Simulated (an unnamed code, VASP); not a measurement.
One calculation of Ga3BSb2, two programs

```
CELL_PARAMETERS angstrom
4.03752 0.00000 0.00000
0.00000 4.03752 0.00000
0.00000 0.00000 8.52980
ATOMIC_POSITIONS crystal
Ga 0.50000 0.50000 0.00000
Ga 0.00000 0.00000 0.00000
Ga 0.50000 0.50000 0.50000
B 0.00000 0.00000 0.50000
Sb 0.00000 0.50000 0.30089
Sb 0.50000 0.00000 0.69911
```

Change from the starting cell: species swapped into the Li3MnAs2 type (P-4m2, No. 115).

Alike in both runs: functional PBE; k mesh 4 × 4 × 4; occupations gaussian, width 0.1 eV; no spin polarisation.

The unnamed code relaxed the structure, and its values are those at the end. VASP's run is a single point on that final structure, the one shown.

|  | VASP | unnamed code |
| --- | --- | --- |
| version | VASP 6.6.1 | unnamed code |
| potentials or method | VASP PAW PBE potentials, release 64 (Ga_d, B, Sb) | scalar-relativistic, plane waves, PAW |
| plane-wave cutoff (eV) | 520 | 420 |
| valence electrons in the cell | 52 | 72 |

VASP gave:

* gap on the k mesh at the Fermi level (eV): none
* pressure (GPa): 0.2
* rms of the force components (eV/Å): 0.007

Problem. What did the unnamed code give for the same quantities?

Solution. gap on the k mesh at the Fermi level (eV): none; pressure (GPa): 0.1; rms of the force components (eV/Å): 0.004.

A gap of «none» marks a metal or a gap that the smearing closes. VASP's potentials hold 52 valence electrons a cell and the unnamed code's 72, so a difference there can come from the potentials and not from the codes.

The k mesh is coarse, so the values compare programs but aren't converged. Spin-orbit coupling is off throughout.

Cost of the runs:

- unnamed code: 59 s of wall time on 1 thread of an AMD EPYC 9R45 (Zen 5), started by `dft run input.yaml --threads 1 --pin off --max-ram 2560MiB --backend cpu --events-out ev --progress --plain --runs-dir out`.

Each run was timed once on a host shared with other jobs, which can slow it. The unnamed code's time covers its whole relaxation, of 13 steps. The unnamed code was a development build.
